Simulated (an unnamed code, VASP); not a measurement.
## TiTlHg2 in VASP and in the unnamed code

```xyz
4
Lattice="4.3229 0.0000 0.0000 0.0000 4.3229 0.0000 0.0000 0.0000 4.2292" Properties=species:S:1:pos:R:3 pbc="T T T"
Tl    0.0000    0.0000    0.0000
Hg    0.0000    2.1615    2.1146
Hg    2.1615    0.0000    2.1146
Ti    2.1615    2.1615    0.0000
```

Alike in both runs: task single point; functional r2SCAN; k mesh 8 × 8 × 8; no spin polarisation.

|  | VASP | unnamed code |
| --- | --- | --- |
| version | VASP 6.6.1 | unnamed code |
| potentials or method | VASP PAW PBE potentials, release 64 (Tl_d, Hg, Ti_sv) | PAW plane waves |
| plane-wave cutoff (eV) | 520 | 500 |
| occupations | fermi-dirac, width 0.1 eV | fermi-dirac |
| valence electrons in the cell | 49 | 65 |

VASP gave:

| Property | Result |
| --- | --- |
| pressure (GPa) | 5.9 |
| traceless stress, the component that is largest in VASP (GPa) | 2.25 |

Q: Estimate the unnamed code's values.

A: Pressure (GPa): 5.3; traceless stress, the component that is largest in VASP (GPa): 2.30.

VASP's potentials were made for PBE, not for r2SCAN. VASP's potentials hold 49 valence electrons a cell and the unnamed code's 65, so a difference there can come from the potentials and not from the codes.

Spin-orbit coupling is off throughout.
